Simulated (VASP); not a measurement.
# Ru (P6_3/mmc) in VASP: relaxation of cell and atoms with PBE+D3(BJ)

Aim: the relaxation of cell and atoms of Ru with PBE+D3(BJ).

All numbers are computed with VASP 6.6.1; they aren't measurements. Logs are shortened: lines on timing, memory, paths and dates and some standing lists are left out, and cuts for length are marked.

**1. The cell of the first run**

The structure is hexagonal, space group P6_3/mmc (No. 194). Conventional cell: a = 2.706 Å, b = 2.706 Å, c = 4.282 Å, α = 90.00°, β = 90.00°, γ = 120.00°. Within 3.5 Å of Ru (site symmetry -6m2) lie 12 Ru at 2.65 to 2.71 Å.

**2. Relaxation of cell and atoms, PBE+D3(BJ)**

Contents of INCAR:

```
PREC = Accurate ; ENCUT = 600
EDIFF = 1E-6 ; ISMEAR = 0
SIGMA = 0.1 ; LREAL = F
LASPH = T ; NELM = 80
ALGO = Fast ; ISIF = 3
LWAVE = F ; LCHARG = F
GGA = PE ; IVDW = 12
IBRION = 2 ; NSW = 100
EDIFFG = -0.005
```

Contents of KPOINTS:

```
Automatic mesh
0
Gamma
  18 18 10
```

Contents of POSCAR:

```
Ru
1.0
    2.7057993342      0.0000000000      0.0000000000
   -1.3528996671      2.3432909610      0.0000000000
    0.0000000000      0.0000000000      4.2819000000
Ru
2
Direct
    0.3333333333      0.6666666667      0.2500000000
    0.6666666667      0.3333333333      0.7500000000
```

Potentials or basis: VASP PAW PBE potentials, release 64 (Ru_pv).

Launch:

```bash
cat potpaw_PBE.64/Ru_pv/POTCAR > POTCAR
mpirun -np 1 vasp_std > vasp.out
```

OUTCAR:

```text
PREC = Accurate
   ENCUT = 600
   EDIFF = 1E-6
   ISMEAR = 0
   LREAL = F
   LASPH = T
   NELM = 80
   ISIF = 3
   GGA = PE
   IVDW = 12
   IBRION = 2
   NSW = 100
   EDIFFG = -0.005
 IVDW          = 12

 ion  position               nearest neighbor table
   1  0.333  0.667  0.250-   2 2.65   2 2.65   2 2.65   2 2.65   2 2.65   2 2.65
   2  0.667  0.333  0.750-   1 2.65   1 2.65   1 2.65   1 2.65   1 2.65   1 2.65

  LATTYP: Found a hexagonal cell.
 ALAT       =     2.7057993342
 C/A-ratio  =     1.5824898565

  Lattice vectors:

 A1 = (   2.7057993342,   0.0000000000,   0.0000000000)
 A2 = (  -1.3528996671,   2.3432909610,   0.0000000000)
 A3 = (   0.0000000000,   0.0000000000,   4.2819000000)

Analysis of symmetry for initial positions (statically):
=====================================================================
 Subroutine PRICEL returns:
 Original cell was already a primitive cell.

 Routine SETGRP: Setting up the symmetry group for a
 hexagonal supercell.

 Subroutine GETGRP returns: Found 24 space group operations
 (whereof 12 operations were pure point group operations)
 out of a pool of 24 trial point group operations.

The static configuration has the point symmetry D_3d.
 The point group associated with its full space group is D_6h.

Analysis of symmetry for dynamics (positions and initial velocities):
=====================================================================
 Subroutine PRICEL returns:
 Original cell was already a primitive cell.

 Routine SETGRP: Setting up the symmetry group for a
 hexagonal supercell.

 Subroutine GETGRP returns: Found 24 space group operations
 (whereof 12 operations were pure point group operations)
 out of a pool of 24 trial point group operations.

The dynamic configuration has the point symmetry D_3d.
 The point group associated with its full space group is D_6h.

 Subroutine INISYM returns: Found 24 space group operations
 (whereof 12 operations are pure point group operations),
 and found     1 'primitive' translations

----------------------------------------------------------------------------------------

                                     Primitive cell

  volume of cell :      27.1493

  direct lattice vectors                    reciprocal lattice vectors
     2.705799334  0.000000000  0.000000000     0.369576556  0.213375124  0.000000000
    -1.352899667  2.343290961  0.000000000     0.000000000  0.426750249  0.000000000
     0.000000000  0.000000000  4.281900000     0.000000000  0.000000000  0.233541185

  length of vectors
     2.705799334  2.705799334  4.281900000     0.426750249  0.426750249  0.233541185

  position of ions in fractional coordinates (direct lattice)
     0.333333333  0.666666667  0.250000000
     0.666666667  0.333333333  0.750000000

  ion indices of the primitive-cell ions
   primitive index   ion index
                 1           1
                 2           2

----------------------------------------------------------------------------------------

 KPOINTS: Automatic mesh

Automatic generation of k-mesh.
 Grid dimensions read from file:
 generate k-points for:   18   18   10

 Generating k-lattice:

  Cartesian coordinates                     Fractional coordinates (reciprocal lattice)
     0.020532031  0.011854174  0.000000000     0.055555556  0.000000000  0.000000000
     0.000000000  0.023708347  0.000000000     0.000000000  0.055555556  0.000000000
     0.000000000  0.000000000  0.023354118     0.000000000  0.000000000  0.100000000

  Length of vectors
     0.023708347  0.023708347  0.023354118

  Shift w.r.t. Gamma in fractional coordinates (k-lattice)
     0.000000000  0.000000000  0.000000000

 Subroutine IBZKPT returns following result:
 ===========================================

 Found    222 irreducible k-points:

 Following reciprocal coordinates:
            Coordinates               Weight
  0.000000  0.000000  0.000000      1.000000
  0.055556 -0.000000  0.000000      6.000000
  0.111111 -0.000000  0.000000      6.000000
  0.166667 -0.000000  0.000000      6.000000
  0.222222 -0.000000  0.000000      6.000000
  0.277778 -0.000000  0.000000      6.000000
[... 16 lines left out ...]
  0.333333  0.111111  0.000000     12.000000
  0.388889  0.111111  0.000000     12.000000
 [... further k-points ...]
   k-points           NKPTS =    222   k-points in BZ     NKDIM =    222   number of bands    NBANDS=     18
   number of dos      NEDOS =    301   number of ions     NIONS =      2
   total plane-waves  NPLWV =  20736
   dimension x,y,z NGX =    24 NGY =   24 NGZ =   36
   dimension x,y,z NGXF=    48 NGYF=   48 NGZF=   72
   ions per type =               2
   NGX,Y,Z   is equivalent  to a cutoff of  14.75, 14.75, 13.98 a.u.
   NGXF,Y,Z  is equivalent  to a cutoff of  29.49, 29.49, 27.95 a.u.
 SYSTEM =  unknown system
   PREC   = accura    normal or accurate (medium, high low for compatibility)
   ISTART =      0    job   : 0-new  1-cont  2-samecut
   ICHARG =      2    charge: 1-file 2-atom 10-const
   ISPIN  =      1    spin polarized calculation?
   LNONCOLLINEAR =      F non collinear calculations
   LSORBIT =      F    spin-orbit coupling
   LASPH  =      T    aspherical Exc in radial PAW
   ENCUT  =  600.0 eV  44.10 Ry    6.64 a.u.   5.40  5.40  8.55*2*pi/ulx,y,z
   NELM   =     80;   NELMIN=  2; NELMDL= -5     # of ELM steps
   EDIFF  = 0.1E-05   stopping-criterion for ELM
   LREAL  =      F    real-space projection
   EDIFFG = -.5E-02   stopping-criterion for IOM
   NSW    =    100    number of steps for IOM
   IBRION =      2    ionic relax: 0-MD 1-quasi-New 2-CG
   NFREE  =      1    steps in history (QN), initial steepest desc. (CG)
   ISIF   =      3    stress and relaxation
   ISYM   =      2    0-nonsym 1-usesym 2-fastsym
   POTIM  = 0.5000    time-step for ionic-motion
   TEBEG  =    0.0;   TEEND  =   0.0 temperature during run
   PSTRESS=    0.0 pullay stress
   NELECT =      28.0000    total number of electrons
   NUPDOWN=      -1.0000    fix difference up-down
   EMIN   =  10.00;   EMAX   =-10.00  energy-range for DOS
   EFERMI =   0.00;   METHOD = LEGACY
   ISMEAR =     0;   SIGMA  =   0.10  broadening in eV -4-tet -1-fermi 0-gaus
   EFERMI_NEDOS =   21; number of points for ismear=-14 and -15
   IALGO  =     68    algorithm
   IMIX   =      4    mixing-type and parameters
     AMIX     =   0.40;   BMIX     =  1.00
     AMIX_MAG =   1.60;   BMIX_MAG =  1.00
  volume/ion in A,a.u.               =      13.57        91.61
  Fermi-wavevector in a.u.,A,eV,Ry     =   1.654022  3.125649 37.222686  2.735790
  Thomas-Fermi vector in A             =   2.742361
   LORBIT       =      0    0 simple, 1 ext, 2 COOP (PROOUT), +10 PAW based schemes
   GGA     = PE    functional components
   LHFCALC =     F    Hartree Fock is set to
   AEXX    =    0.0000 exact exchange contribution
   IVDW    =    12    specifies the selected vdW correction
   LEPSILON=     F    determine dielectric tensor
   LRPA    =     F    only Hartree local field effects (RPA)
 conjugate gradient relaxation of ions
 non-spin polarized calculation
 RMM-DIIS sequential band-by-band and
 Gauss-broadening in eV      SIGMA  =   0.10
  energy-cutoff  :      600.00
  volume of cell :       27.15
 maximum number of plane-waves:       935
 NGX is ok and might be reduce to    24

--------------------------------------- Ionic step        1  -------------------------------------------

 number of electron      28.0000002 magnetization

 Free energy of the ion-electron system (eV)
  ---------------------------------------------------
  ext. energy  EPLUGINS =         0.00000000
  ---------------------------------------------------
  free energy    TOTEN  =       -18.46672367 eV

  energy without entropy =      -18.45762880  energy(sigma->0) =      -18.46217623

------------------------ aborting loop because EDIFF is reached ----------------------------------------

 Edisp (eV)   -1.24839

 E8    (eV) :    -0.5695

  FORCE on cell =-STRESS in cart. coord.  units (eV):
  Direction    XX          YY          ZZ          XY          YZ          ZX
  --------------------------------------------------------------------------------------
  -------------------------------------------------------------------------------------
  Total      -0.53507    -0.53507    -0.61931    -0.00000     0.00000    -0.00000
  in kB     -31.57626   -31.57626   -36.54744    -0.00000     0.00000    -0.00000
  external pressure =      -33.23 kB  Pullay stress =        0.00 kB

 VOLUME and BASIS-vectors are now :
 -----------------------------------------------------------------------------
  energy-cutoff  :      600.00
  volume of cell :       27.15
      direct lattice vectors                 reciprocal lattice vectors
     2.705799334  0.000000000  0.000000000     0.369576556  0.213375124  0.000000000
    -1.352899667  2.343290961  0.000000000     0.000000000  0.426750249  0.000000000
     0.000000000  0.000000000  4.281900000     0.000000000  0.000000000  0.233541185
[... 41 lines left out ...]
 POSITION                                       TOTAL-FORCE (eV/Angst)
 -----------------------------------------------------------------------------------
     -0.00000      1.54203      1.05448        -0.000000      0.000000      0.000000
      1.33544      0.77102      3.16345         0.000000     -0.000000      0.000000
 -----------------------------------------------------------------------------------
    total drift:                               -0.000000      0.000000     -0.000000

  FREE ENERGIE OF THE ION-ELECTRON SYSTEM (eV)
  ---------------------------------------------------
  free  energy   TOTEN  =       -19.6901710571 eV

  energy  without entropy=      -19.6815533603  energy(sigma->0) =      -19.68586221

--------------------------------------- Ionic step        3  -------------------------------------------

 number of electron      27.9999999 magnetization

 Free energy of the ion-electron system (eV)
  ---------------------------------------------------
  ext. energy  EPLUGINS =         0.00000000
  ---------------------------------------------------
  free energy    TOTEN  =       -18.45647031 eV

  energy without entropy =      -18.44749184  energy(sigma->0) =      -18.45198108

 E-fermi :  13.0216     XC(G=0): -14.1829

 val. band max:       13.0203017375   @ k =   0.1667   0.1111   0.3000
 cond. band min:      13.0308235004   @ k =   0.0000   0.0000   0.2000
 fundamental gap:      0.0105217629
 Fermi energy:        13.0216283274

 k-point     1 :       0.0000    0.0000    0.0000
  band No.  band energies     occupation
      1     -30.6602      2.00000
      2     -29.6944      2.00000
      3     -29.6944      2.00000
      4     -29.5183      2.00000
      5     -29.5183      2.00000
      6     -29.4766      2.00000
[... 10 lines left out ...]
     17      14.2291      0.00000
     18      14.3388      0.00000
[... 463 lines left out ...]
 k-point    24 :       0.3889    0.1111    0.0000
  band No.  band energies     occupation
      1     -30.4181      2.00000
      2     -30.2284      2.00000
      3     -30.1637      2.00000
      4     -29.9711      2.00000
      5     -29.7766      2.00000
      6     -29.6967      2.00000
[... 10 lines left out ...]
     17      16.8366      0.00000
     18      20.5224      0.00000

 [... further k-points ...]

------------------------ aborting loop because EDIFF is reached ----------------------------------------

 Edisp (eV)   -1.26155

 E8    (eV) :    -0.5756

  FORCE on cell =-STRESS in cart. coord.  units (eV):
  Direction    XX          YY          ZZ          XY          YZ          ZX
  --------------------------------------------------------------------------------------
  -------------------------------------------------------------------------------------
  Total       0.00334     0.00334    -0.00829    -0.00000     0.00000     0.00000
  in kB       0.19883     0.19883    -0.49391    -0.00000     0.00000     0.00000
  external pressure =       -0.03 kB  Pullay stress =        0.00 kB

 VOLUME and BASIS-vectors are now :
 -----------------------------------------------------------------------------
  energy-cutoff  :      600.00
  volume of cell :       26.88
      direct lattice vectors                 reciprocal lattice vectors
     2.697188976  0.000000000 -0.000000000     0.370756372  0.214056291 -0.000000000
    -1.348594488  2.335834172  0.000000000    -0.000000000  0.428112583 -0.000000000
     0.000000000  0.000000000  4.266129031     0.000000000  0.000000000  0.234404537

 POSITION                                       TOTAL-FORCE (eV/Angst)
 -----------------------------------------------------------------------------------
     -0.00000      1.55722      1.06653        -0.000000     -0.000000      0.000000
      1.34859      0.77861      3.19960         0.000000      0.000000      0.000000
 -----------------------------------------------------------------------------------
    total drift:                               -0.000000      0.000000     -0.000000

  FREE ENERGIE OF THE ION-ELECTRON SYSTEM (eV)
  ---------------------------------------------------
  free  energy   TOTEN  =       -19.7180178602 eV

  energy  without entropy=      -19.7090393942  energy(sigma->0) =      -19.71352863

 reached required accuracy - stopping structural energy minimisation
```

Wall time 4.2 min (1 thread of Intel Xeon 8481C, shared host); peak memory 0.26 GiB.

Results:

| Property | Result |
| --- | --- |
| Free energy | -19.7180 eV |
| Relaxed volume | 13.44 Å³/atom |
| Relaxed cell | a = 2.697 Å, b = 2.697 Å, c = 4.266 Å, α = 90.00°, β = 90.00°, γ = 120.00° |
| Space group after relaxing (to 0.1 Å) | P6_3/mmc (No. 194) |
| Energy gained by relaxing | 1.5 meV/atom |
| Ionic steps | 3 |
| Pressure after relaxing | 0.0 GPa |
| Band gap on the k mesh | zero (bands 14 and 15 overlap by 3.18 eV) |
| Dispersion energy per atom | -0.631 eV |

Step by step:
```tsv
step	energy change (eV)	largest force (eV/Å)	pressure (GPa)	volume (Å³)
1	0.0000	0.0000	-3.32	27.15
2	0.0249	0.0000	11.26	26.06
3	-0.0029	0.0000	0.00	26.88
```

Final structure:
```yaml
crystal:
  lattice:
    - [2.69719, 0.00000, 0.00000]
    - [-1.34859, 2.33583, 0.00000]
    - [0.00000, 0.00000, 4.26613]
  atoms:
    - { symbol: Ru, position: [0.33333, 0.66667, 0.25000] }
    - { symbol: Ru, position: [0.66667, 0.33333, 0.75000] }
```
